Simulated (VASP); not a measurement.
ZnO:

```
Zn O
1.0
     2.64617    0.00000    0.00000
     0.00000    2.64617    0.00000
     0.00000    0.00000    2.64617
Zn O
1 1
Direct
  0.00000 0.00000 0.00000
  0.50000 0.50000 0.50000
```

Base run:

```yaml
Program: VASP 6.6.1
Functional: PBE
Potentials_or_basis: VASP PAW PBE potentials, release 64 (Zn, O)
Cutoff: 600 eV
k_mesh: 8 × 8 × 8
Occupations: fermi-dirac, width 0.02 eV
Spin: no spin polarisation
```

Its results: band gap on the k mesh zero (bands 9 and 10 overlap by 0.60 eV); pressure 9.0 GPa.

The run is repeated on the same cell with these changes: functional from PBE to LDA; potentials or basis from VASP PAW PBE potentials, release 64 (Zn, O) to VASP PAW LDA potentials, release 64 (Zn, O). What comes out?

Band gap on the k mesh zero (bands 9 and 10 overlap by 0.61 eV); pressure -6.2 GPa.

Caveats: the structure was generated, so it needn't be the stable form of ZnO; semilocal functionals underestimate gaps, and a narrow one can read as zero; the cell stands under pressure (at least some runs); the cell stands under tension (at least some runs).

The PBE single point behind this (2 atoms in its input) needed 8.8 s of wall time on one MPI rank of Intel Xeon 6975P-C (Granite Rapids). The command was `mpirun -np 1 vasp_std > vasp.out`. The host was shared with other jobs, which can slow a run.
